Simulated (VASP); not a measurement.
Set up this calculation in VASP 6.6.1, as the native input.

```yaml
Task: single point
Functional: PBE
Dispersion: D3(BJ)
Potentials_or_basis: VASP PAW PBE potentials, release 64 (As, Sb)
Cutoff: 400 eV
k_mesh: 9 × 9 × 1
Occupations: gaussian, width 0.02 eV
Spin: no spin polarisation
Dipole_correction: yes
Further_INCAR_settings: ALGO = Normal; EDIFF = 1e-06; NBANDS = 12; NELMDL = -8
```

The structure of SbAs lies in POSCAR:

```
SbAs
1.0
    3.8300000000      0.0000000000      0.0000000000
   -1.9150000000      3.3168772965      0.0000000000
    0.0000000000      0.0000000000     28.0000000000
As Sb
1 1
Direct
    0.3333333333      0.6666666667      0.5348928571
    0.6666666667      0.3333333333      0.4651071429
```

One way to write it, as run:

INCAR

```
PREC = Accurate ; ENCUT = 400
EDIFF = 1E-6 ; ISMEAR = 0
SIGMA = 0.02 ; LREAL = False
LASPH = True ; NELM = 120
ALGO = Normal ; ISIF = 2
LWAVE = False ; LCHARG = False
LDIPOL = True ; IDIPOL = 3
DIPOL = 0.5 0.5 0.500 ; GGA = PE
IVDW = 12 ; NBANDS = 12
GGA_COMPAT = False ; NELMDL = -8
```

KPOINTS

```
regular mesh
0
Gamma
  9 9 1
```

Potentials or basis: VASP PAW PBE potentials, release 64 (As, Sb).

The run is started by

```console
$ cat potpaw_PBE.64/As/POTCAR potpaw_PBE.64/Sb/POTCAR > POTCAR
$ mpirun -np 1 vasp_std > vasp.out
```

Results of the run:

The largest force is 3.074 eV/Å and the band gap on the k mesh is zero (bands 5 and 6 overlap by 0.40 eV). The dispersion energy per atom is -0.218 eV.

Caveat: spin-orbit coupling is left out, which moves the levels of the heavy elements.

It took 38 s on 1 thread of Intel(R) Xeon(R) 6975P-C (Granite Rapids), with other jobs on the host, peak memory 0.39 GiB.
